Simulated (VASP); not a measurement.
# Mg15GaO16 (a cell with a defect) in VASP: a series of runs

Aim: see how the results for Mg15GaO16 (a cell with a defect) move with the level of theory and the settings. Levels: PBEsol, HSE06. Tasks: single point, relaxation of the atoms.

Everything below comes from runs of VASP 6.6.1. Logs are shortened: lines on timing, memory, paths and dates and some standing lists are left out, and cuts for length are marked.

## (1) The cell of the first run

The cell holds a defect, 64 atoms: a = 8.429 Å, b = 8.429 Å, c = 8.429 Å, α = 90.00°, β = 90.00°, γ = 90.00°.

## (2) Single point, PBEsol

Contents of INCAR:

```
SYSTEM = Mg15GaO16
PREC = Accurate ; ENCUT = 520
EDIFF = 1E-6 ; ISMEAR = -1
SIGMA = 0.05 ; LREAL = Auto
LASPH = .TRUE. ; NELM = 120
ALGO = Normal ; ISIF = 2
LWAVE = .FALSE. ; LCHARG = .FALSE.
GGA = PS ; ISYM = -1
NBANDS = 177 ; GGA_COMPAT = .FALSE.
```

Contents of KPOINTS:

```
explicit points
1
Reciprocal
  0.25000000   0.25000000   0.25000000 1
```

Contents of POSCAR:

```
Mg15GaO16
1.0
    8.4288080000      0.0000000000      0.0000000000
    0.0000000000      8.4288080000      0.0000000000
    0.0000000000      0.0000000000      8.4288080000
O Mg Ga
32 30 2
Direct
    0.2503810000      0.0005030000      0.9998160000
    0.2508770000      0.0030040000      0.4999310000
    0.2489150000      0.5008850000      0.9998870000
    0.2257270000      0.5245920000      0.4999210000
    0.7505940000      0.9990990000      0.9999050000
    0.7551060000      0.9945370000      0.4999060000
    0.7491150000      0.4993820000      0.9999180000
    0.7463970000      0.4989200000      0.4998710000
    0.0006970000      0.2501770000      0.9998680000
    0.0030780000      0.2507900000      0.4999110000
    0.9992870000      0.7504710000      0.9998570000
    0.9946930000      0.7549750000      0.4998870000
    0.5010410000      0.2488160000      0.9998560000
    0.5246750000      0.2255620000      0.4999140000
    0.4995410000      0.7488850000      0.9999170000
    0.4990360000      0.7461990000      0.4999210000
    0.0010610000      0.0008750000      0.2494500000
    0.0010460000      0.0008710000      0.7503330000
    0.9971360000      0.5003120000      0.2487810000
    0.9971240000      0.5002110000      0.7510190000
    0.5004070000      0.9969930000      0.2487850000
    0.5003630000      0.9970370000      0.7510110000
    0.4998020000      0.4996280000      0.2463990000
    0.4998230000      0.4995830000      0.7534440000
    0.2500630000      0.2498600000      0.2455850000
    0.2500230000      0.2499180000      0.7539340000
    0.2495810000      0.7525690000      0.2487390000
    0.2494820000      0.7526140000      0.7510370000
    0.7527450000      0.2494010000      0.2487250000
    0.7527810000      0.2492670000      0.7510600000
    0.7487980000      0.7487310000      0.2493710000
    0.7487270000      0.7486630000      0.7503620000
    0.0003260000      0.0002780000      0.9999410000
    0.0001780000      0.9999620000      0.5000010000
    0.9992070000      0.5004230000      0.9999540000
    0.9932500000      0.5044650000      0.4999050000
    0.5005930000      0.9990140000      0.9999400000
    0.5047600000      0.9931190000      0.4999670000
    0.4986470000      0.4986340000      0.9998040000
    0.2510250000      0.2509510000      0.9998590000
    0.2492390000      0.7506180000      0.9998900000
    0.2451580000      0.7566600000      0.4999030000
    0.7507230000      0.2492310000      0.9999560000
    0.7567780000      0.2450020000      0.4998500000
    0.7494810000      0.7493110000      0.9999720000
    0.7498450000      0.7496140000      0.4998760000
    0.2505300000      0.0001450000      0.2480220000
    0.2504100000      0.0001400000      0.7518660000
    0.2464100000      0.5032030000      0.2517230000
    0.2464820000      0.5032350000      0.7480530000
    0.7510360000      0.9986640000      0.2498110000
    0.7510640000      0.9987010000      0.7499980000
    0.7495860000      0.4991500000      0.2480430000
    0.7496700000      0.4993280000      0.7518230000
    0.0003430000      0.2502580000      0.2480070000
    0.0002000000      0.2503240000      0.7518090000
    0.9988190000      0.7509810000      0.2498240000
    0.9988920000      0.7509500000      0.7500850000
    0.5031800000      0.2463410000      0.2516580000
    0.5034860000      0.2463150000      0.7482200000
    0.4993960000      0.7494450000      0.2479680000
    0.4994680000      0.7496100000      0.7518040000
    0.4906550000      0.4906000000      0.4998650000
    0.2592910000      0.2590380000      0.5001210000
```

Potentials or basis: VASP PAW PBE potentials, release 64 (O, Mg, Ga_d).

Started as:

```
$ cat potpaw_PBE.64/O/POTCAR potpaw_PBE.64/Mg/POTCAR potpaw_PBE.64/Ga_d/POTCAR > POTCAR
$ mpirun -np 1 vasp_std > vasp.out
```

OUTCAR:

```text
SYSTEM = Mg15GaO16
   PREC = Accurate
   ENCUT = 520
   EDIFF = 1E-6
   ISMEAR = -1
   LREAL = Auto
   LASPH = .TRUE.
   NELM = 120
   ISIF = 2
   GGA = PS
   ISYM = -1

 ion  position               nearest neighbor table
   1  0.250  0.001  1.000-  48 2.09  47 2.09  41 2.11  33 2.11  37 2.11  40 2.11
   2  0.251  0.003  0.500-  42 2.08  34 2.11  47 2.12  48 2.12  38 2.14  64 2.16
   3  0.249  0.501  1.000-  35 2.10  41 2.10  39 2.11  40 2.11  50 2.12  49 2.12
   4  0.226  0.525  0.500-  42 1.96  36 1.97  50 2.11  49 2.11  63 2.25  64 2.26
   5  0.751  0.999  1.000-  33 2.10  45 2.11  51 2.11  52 2.11  37 2.11  43 2.11
   6  0.755  0.995  0.500-  46 2.06  34 2.07  52 2.11  51 2.11  38 2.11  44 2.11
[... 67 lines left out ...]
                            43 2.97  45 2.97  39 2.98  59 2.98  55 2.98  61 2.98  57 2.99  46 2.99
  54  0.750  0.499  0.752-  20 2.09   7 2.09  32 2.10  24 2.11  30 2.11   8 2.12  36 2.95  35 2.97
                            45 2.97  43 2.97  39 2.97  60 2.98  56 2.98  62 2.98  58 2.99  46 2.99
  55  0.000  0.250  0.248-  29 2.09   9 2.09  17 2.10  25 2.10  19 2.11  10 2.12  44 2.95  43 2.97
                            33 2.97  35 2.97  40 2.97  49 2.97  53 2.98  47 2.98  51 2.99  34 2.99
  56  0.000  0.250  0.752-  30 2.09   9 2.09  18 2.10  26 2.11  20 2.11  10 2.12  44 2.95  43 2.97
                            33 2.97  35 2.97  40 2.97  50 2.98  54 2.98  48 2.98  52 2.98  34 2.99
  57  0.999  0.751  0.250-  17 2.11  11 2.11  31 2.11  12 2.11  19 2.11  27 2.11  49 2.95  51 2.95
                            42 2.96  36 2.96  46 2.97  34 2.98  33 2.98  45 2.98  41 2.98  35 2.98
  58  0.999  0.751  0.750-  11 2.11  18 2.11  32 2.11  12 2.11  28 2.11  20 2.11  50 2.95  52 2.95
                            42 2.96  36 2.96  34 2.97  33 2.98  46 2.98  45 2.98  41 2.98  35 2.98
  59  0.503  0.246  0.252-  21 2.10  29 2.10  14 2.11  13 2.12  25 2.13  23 2.14  64 2.94  63 2.94
                            51 2.95  47 2.97  37 2.97  43 2.98  53 2.98  38 2.99  44 2.99  40 3.00
  60  0.503  0.246  0.748-  22 2.10  30 2.10  14 2.11  13 2.12  24 2.14  26 2.14  64 2.94  63 2.94
                            52 2.95  43 2.97  37 2.97  54 2.98  48 2.98  38 2.99  44 2.99  39 3.00
  61  0.499  0.749  0.248-  21 2.09  15 2.09  31 2.10  23 2.11  27 2.11  16 2.12  38 2.96  37 2.97
                            45 2.97  41 2.97  39 2.97  49 2.98  47 2.98  53 2.98  51 2.99  46 2.99
  62  0.499  0.750  0.752-  22 2.09  15 2.09  32 2.10  28 2.11  24 2.11  16 2.12  38 2.95  37 2.97
                            45 2.97  41 2.97  39 2.97  50 2.98  48 2.98  54 2.98  52 2.98  46 2.99
  63  0.491  0.491  0.500-  23 2.14  24 2.14  16 2.16   8 2.16   4 2.25  14 2.25  64 2.76  50 2.94
                            49 2.94  59 2.94  60 2.94  61 3.05  53 3.05  62 3.05  54 3.05  42 3.05
  64  0.259  0.259  0.500-  26 2.14  25 2.15   2 2.16  10 2.16  14 2.25   4 2.26  63 2.76  50 2.94
                            60 2.94  59 2.94  49 2.94  48 3.04  56 3.05  47 3.05  55 3.05  38 3.05

IMPORTANT INFORMATION: All symmetrisations will be switched off!
NOSYMM: (Re-)initialisation of all symmetry stuff for point group C_1.

----------------------------------------------------------------------------------------

                                     Primitive cell

  volume of cell :     598.8230

  direct lattice vectors                    reciprocal lattice vectors
     8.428808000  0.000000000  0.000000000     0.118640738  0.000000000  0.000000000
     0.000000000  8.428808000  0.000000000     0.000000000  0.118640738  0.000000000
     0.000000000  0.000000000  8.428808000     0.000000000  0.000000000  0.118640738

  length of vectors
     8.428808000  8.428808000  8.428808000     0.118640738  0.118640738  0.118640738

  position of ions in fractional coordinates (direct lattice)
     0.250381000  0.000503000  0.999816000
     0.250877000  0.003004000  0.499931000
     0.248915000  0.500885000  0.999887000
     0.225727000  0.524592000  0.499921000
     0.750594000  0.999099000  0.999905000
     0.755106000  0.994537000  0.499906000
[... 56 lines left out ...]
     0.490655000  0.490600000  0.499865000
     0.259291000  0.259038000  0.500121000

  ion indices of the primitive-cell ions
   primitive index   ion index
                 1           1
                 2           2
                 3           3
                 4           4
                 5           5
                 6           6
[... 56 lines left out ...]
                63          63
                64          64

----------------------------------------------------------------------------------------

 KPOINTS: explicit points

Read explicit list of k-points.

 Found      1 k-points:

 Following reciprocal coordinates:
            Coordinates               Weight
  0.250000  0.250000  0.250000      1.000000
   k-points           NKPTS =      1   k-points in BZ     NKDIM =      1   number of bands    NBANDS=    177
   number of dos      NEDOS =    301   number of ions     NIONS =     64
   total plane-waves  NPLWV = 262144
   dimension x,y,z NGX =    64 NGY =   64 NGZ =   64
   dimension x,y,z NGXF=   128 NGYF=  128 NGZF=  128
   ions per type =              32  30   2
   NGX,Y,Z   is equivalent  to a cutoff of  12.62, 12.62, 12.62 a.u.
   NGXF,Y,Z  is equivalent  to a cutoff of  25.25, 25.25, 25.25 a.u.
 SYSTEM =  Mg15GaO16
   PREC   = accura    normal or accurate (medium, high low for compatibility)
   ISTART =      0    job   : 0-new  1-cont  2-samecut
   ICHARG =      2    charge: 1-file 2-atom 10-const
   ISPIN  =      1    spin polarized calculation?
   LNONCOLLINEAR =      F non collinear calculations
   LSORBIT =      F    spin-orbit coupling
   LASPH  =      T    aspherical Exc in radial PAW
   ENCUT  =  520.0 eV  38.22 Ry    6.18 a.u.  15.67 15.67 15.67*2*pi/ulx,y,z
   NELM   =    120;   NELMIN=  2; NELMDL= -5     # of ELM steps
   EDIFF  = 0.1E-05   stopping-criterion for ELM
   LREAL  =      T    real-space projection
   EDIFFG = 0.1E-04   stopping-criterion for IOM
   NSW    =      0    number of steps for IOM
   IBRION =     -1    ionic relax: 0-MD 1-quasi-New 2-CG
   NFREE  =      0    steps in history (QN), initial steepest desc. (CG)
   ISIF   =      2    stress and relaxation
   ISYM   =     -1    0-nonsym 1-usesym 2-fastsym
   POTIM  = 0.5000    time-step for ionic-motion
   TEBEG  =    0.0;   TEEND  =   0.0 temperature during run
   PSTRESS=    0.0 pullay stress
   NELECT =     278.0000    total number of electrons
   NUPDOWN=      -1.0000    fix difference up-down
   EMIN   =  10.00;   EMAX   =-10.00  energy-range for DOS
   EFERMI =   0.00;   METHOD = LEGACY
   ISMEAR =    -1;   SIGMA  =   0.05  broadening in eV -4-tet -1-fermi 0-gaus
   EFERMI_NEDOS =   21; number of points for ismear=-14 and -15
   IALGO  =     38    algorithm
   IMIX   =      4    mixing-type and parameters
     AMIX     =   0.40;   BMIX     =  1.00
     AMIX_MAG =   1.60;   BMIX_MAG =  1.00
  volume/ion in A,a.u.               =       9.36        63.14
  Fermi-wavevector in a.u.,A,eV,Ry     =   1.267623  2.395461 21.862783  1.606869
  Thomas-Fermi vector in A             =   2.400762
   LORBIT       =      0    0 simple, 1 ext, 2 COOP (PROOUT), +10 PAW based schemes
   GGA     = PS    functional components
   LHFCALC =     F    Hartree Fock is set to
   AEXX    =    0.0000 exact exchange contribution
   IVDW    =     0    specifies the selected vdW correction
   LEPSILON=     F    determine dielectric tensor
   LRPA    =     F    only Hartree local field effects (RPA)
 non-spin polarized calculation
  energy-cutoff  :      520.00
  volume of cell :      598.82
 maximum number of plane-waves:     16125
 NGX is ok and might be reduce to    64

 number of electron     277.9999939 magnetization

 Free energy of the ion-electron system (eV)
  ---------------------------------------------------
  ext. energy  EPLUGINS =         0.00000000
  ---------------------------------------------------
  free energy    TOTEN  =      -394.76905769 eV

  energy without entropy =     -394.76870163  energy(sigma->0) =     -394.76887966

 E-fermi :   7.2946     XC(G=0): -11.4309

 val. band max:        6.8650515612   @ k =   0.2500   0.2500   0.2500
 cond. band min:       7.7242218612   @ k =   0.2500   0.2500   0.2500
 fundamental gap:      0.8591702999
 Fermi energy:         7.2946367159

 k-point     1 :       0.2500    0.2500    0.2500
  band No.  band energies     occupation
      1     -13.9339      2.00000
      2     -13.5904      2.00000
      3     -13.5200      2.00000
      4     -13.4799      2.00000
      5     -13.2596      2.00000
      6     -13.2024      2.00000
[... 143 lines left out ...]
    150      11.4432      0.00000
    151      11.6250      0.00000
 [bands above 151 left out]

------------------------ aborting loop because EDIFF is reached ----------------------------------------

  FORCE on cell =-STRESS in cart. coord.  units (eV):
  Direction    XX          YY          ZZ          XY          YZ          ZX
  --------------------------------------------------------------------------------------
  -------------------------------------------------------------------------------------
  Total        9.4764959      9.4876150      6.6118311     -5.9058062     -0.6015155     -0.6002956
  in kB       25.3547817     25.3845315     17.6902452    -15.8012443     -1.6093812     -1.6061172
  external PRESSURE =      22.8098528 kB  Pullay stress =       0.0000000 kB

 VOLUME and BASIS-vectors are now :
 -----------------------------------------------------------------------------
  energy-cutoff  :      520.00
  volume of cell :      598.82
      direct lattice vectors                 reciprocal lattice vectors
     8.428808000  0.000000000  0.000000000     0.118640738  0.000000000  0.000000000
     0.000000000  8.428808000  0.000000000     0.000000000  0.118640738  0.000000000
     0.000000000  0.000000000  8.428808000     0.000000000  0.000000000  0.118640738

 POSITION                                       TOTAL-FORCE (eV/Angst)
 -----------------------------------------------------------------------------------
      2.11041      0.00424      8.42726         0.002633      0.004351      0.001007
      2.11459      0.02532      4.21382         0.004315     -0.064035      0.002208
      2.09806      4.22186      8.42786        -0.003715      0.005700     -0.002188
      1.90261      4.42169      4.21374         0.011440      0.005971     -0.000742
      6.32661      8.42121      8.42801        -0.000162     -0.004308     -0.000972
      6.36464      8.38276      4.21361        -0.001285     -0.000585     -0.000384
[... 56 lines left out ...]
      4.13564      4.13517      4.21327        -0.032833     -0.035756     -0.000410
      2.18551      2.18338      4.21542         0.025943      0.025336     -0.005498
 -----------------------------------------------------------------------------------
    total drift:                                0.006306      0.003805     -0.003824

  FREE ENERGIE OF THE ION-ELECTRON SYSTEM (eV)
  ---------------------------------------------------
  free  energy   TOTEN  =      -394.7690576894 eV

  energy  without entropy=     -394.7687016319  energy(sigma->0) =     -394.76887966
```

Run time: 3.2 min. Hardware: 1 thread of AMD EPYC 9R45 (Zen 5), shared host; peak memory 0.55 GiB.

Results:

* Free energy: -394.7691 eV
* Pressure: 2.3 GPa
* Largest force: 0.064 eV/Å
* Band gap on the k mesh: 0.86 eV

Forces on the atoms (eV/Å):
```
O    0.003  0.004  0.001
O    0.004 -0.064  0.002
O   -0.004  0.006 -0.002
O    0.011  0.006 -0.001
O    0.000 -0.004 -0.001
O   -0.001 -0.001  0.000
O   -0.011 -0.002  0.002
O    0.053  0.000  0.001
O    0.003  0.006 -0.003
O   -0.061 -0.003  0.001
O   -0.008  0.000  0.003
O    0.002 -0.004  0.003
O    0.003 -0.004  0.001
O    0.006  0.014  0.000
O   -0.003 -0.003 -0.001
O    0.005  0.056 -0.002
O    0.005  0.007  0.005
O    0.003  0.006  0.003
O    0.000 -0.007 -0.003
O    0.008 -0.001  0.007
O   -0.002  0.000 -0.003
O   -0.002  0.004  0.008
O   -0.005 -0.001 -0.014
O   -0.003  0.005  0.017
O   -0.003  0.000 -0.021
O    0.001 -0.002  0.027
O   -0.001 -0.002 -0.009
O    0.005  0.001  0.011
O   -0.008 -0.001 -0.007
O   -0.002  0.010  0.010
O   -0.004 -0.011  0.007
O    0.002 -0.004 -0.003
Mg   0.005 -0.001 -0.004
Mg  -0.017 -0.008 -0.006
Mg  -0.012 -0.003 -0.003
Mg  -0.004 -0.001  0.000
Mg  -0.004 -0.009 -0.002
Mg  -0.012 -0.008 -0.005
Mg   0.012  0.004  0.002
Mg  -0.001 -0.007  0.005
Mg   0.007  0.008  0.000
Mg   0.007  0.014  0.000
Mg   0.011 -0.004 -0.003
Mg   0.012  0.008  0.002
Mg   0.001  0.001 -0.003
Mg   0.007  0.012 -0.001
Mg  -0.003 -0.003 -0.005
Mg   0.005 -0.005  0.000
Mg  -0.009  0.010 -0.018
Mg  -0.016  0.012  0.021
Mg   0.000  0.006  0.004
Mg   0.001 -0.001 -0.002
Mg   0.012  0.008 -0.005
Mg   0.004 -0.008 -0.001
Mg  -0.004  0.004 -0.001
Mg  -0.002  0.000  0.003
Mg   0.002 -0.005  0.003
Mg  -0.006 -0.004 -0.011
Mg   0.021 -0.013 -0.015
Mg   0.006 -0.013  0.010
Mg   0.000  0.010  0.001
Mg  -0.009 -0.004  0.002
Ga  -0.033 -0.036  0.000
Ga   0.026  0.025 -0.005
```

Levels at points of the mesh, in eV from the valence-band top:
```csv
k point,band 137,band 138,band 139,band 140,band 141,band 142
"(0.25, 0.25, 0.25)",-3.76,-3.71,0.00,0.86,2.35,3.23
```

Caveat: the PAW data sets were made with another functional, which shifts forces and pressure a little.

## (3) Single point, HSE06

POSCAR is that of step 2.

Contents of INCAR.step1:

```
  PREC = Accurate
  ENCUT = 520
  EDIFF = 1E-5
  ISMEAR = -1
  SIGMA = 0.05
  LREAL = Auto
  LASPH = T
  NELM = 120
  ALGO = Normal
  ISIF = 2
  LWAVE = T
  LCHARG = F
  GGA = PE
  ISYM = -1
  NBANDS = 177
  GGA_COMPAT = F
```

Contents of INCAR.step2:

```
  PREC = Accurate
  ENCUT = 520
  EDIFF = 1E-6
  ISMEAR = -1
  SIGMA = 0.05
  LREAL = Auto
  LASPH = T
  NELM = 120
  ALGO = Normal
  ISIF = 2
  LWAVE = F
  LCHARG = F
  GGA = PE
  LHFCALC = T
  HFSCREEN = 0.2079
  PRECFOCK = Fast
  ISTART = 1
  ISYM = -1
  NBANDS = 177
  GGA_COMPAT = F
```

KPOINTS is that of step 2.

Potentials or basis: VASP PAW PBE potentials, release 64 (O, Mg, Ga_d).

Started as:

```
$ cat potpaw_PBE.64/O/POTCAR potpaw_PBE.64/Mg/POTCAR potpaw_PBE.64/Ga_d/POTCAR > POTCAR
$ cp INCAR.step1 INCAR
$ mpirun -np 1 vasp_std > vasp.out
$ cp INCAR.step2 INCAR
$ mpirun -np 1 vasp_std > vasp.out
```

It took 16 min on 1 thread of AMD EPYC 9R45 (Zen 5), shared host; peak memory 0.78 GiB.

Results (log left out):

* Free energy: -449.1893 eV
* Pressure: 1.0 GPa
* Largest force: 0.439 eV/Å
* Band gap on the k mesh: 1.69 eV

Forces in eV/Å, atoms in the order of the input:
```
O   -0.002 -0.015  0.003
O   -0.032  0.026  0.001
O   -0.009  0.013 -0.002
O   -0.291  0.328  0.000
O    0.003 -0.007 -0.001
O    0.033 -0.037  0.000
O    0.006  0.003  0.000
O   -0.045  0.036  0.002
O   -0.017  0.002 -0.001
O    0.029 -0.039  0.000
O   -0.011  0.003  0.003
O   -0.034  0.031  0.003
O    0.010 -0.010  0.001
O    0.328 -0.290  0.001
O    0.002  0.015 -0.002
O    0.040 -0.043 -0.001
O    0.002  0.004  0.011
O    0.000  0.003 -0.004
O   -0.021 -0.009 -0.017
O   -0.015 -0.001  0.021
O   -0.004 -0.021 -0.017
O   -0.002 -0.019  0.022
O    0.065  0.069 -0.012
O    0.066  0.075  0.012
O   -0.073 -0.070 -0.032
O   -0.070 -0.073  0.041
O    0.000  0.021 -0.024
O    0.008  0.021  0.027
O    0.014  0.001 -0.022
O    0.018  0.013  0.025
O   -0.002 -0.009  0.014
O    0.004 -0.002 -0.008
Mg   0.011  0.005 -0.004
Mg  -0.056 -0.047 -0.006
Mg  -0.010 -0.008 -0.003
Mg   0.071  0.051  0.000
Mg  -0.010 -0.006 -0.002
Mg   0.040  0.067 -0.005
Mg   0.013  0.005  0.004
Mg  -0.004 -0.010  0.004
Mg   0.012  0.006  0.000
Mg  -0.046 -0.060  0.000
Mg   0.009  0.001 -0.003
Mg  -0.062 -0.045  0.002
Mg  -0.004 -0.005 -0.003
Mg   0.047  0.052  0.000
Mg   0.001 -0.012 -0.045
Mg   0.009 -0.013  0.039
Mg  -0.014  0.012  0.014
Mg  -0.020  0.014 -0.011
Mg  -0.006  0.012  0.010
Mg  -0.006  0.006 -0.009
Mg   0.021  0.003 -0.045
Mg   0.014 -0.012  0.038
Mg  -0.013  0.008 -0.040
Mg  -0.009  0.004  0.042
Mg   0.009 -0.012  0.009
Mg   0.002 -0.011 -0.018
Mg   0.023 -0.017  0.016
Mg   0.008 -0.017 -0.021
Mg  -0.005  0.020 -0.038
Mg  -0.014  0.007  0.041
Ga  -0.167 -0.170 -0.001
Ga   0.156  0.155 -0.004
```

Stress tensor (GPa, compression positive):
```
 1.21 -1.90 -0.13
-1.90  1.21 -0.13
-0.13 -0.13  0.43
```

Levels at points of the mesh, in eV from the valence-band top:
| k point | band 137 | band 138 | band 139 | band 140 | band 141 | band 142 |
| --- | --- | --- | --- | --- | --- | --- |
| (0.25, 0.25, 0.25) | -4.68 | -4.63 | 0.00 | 1.69 | 3.27 | 4.19 |

Caveat: the PAW data sets were made with another functional, which shifts forces and pressure a little.

(Part 1 of 2 ends here.)
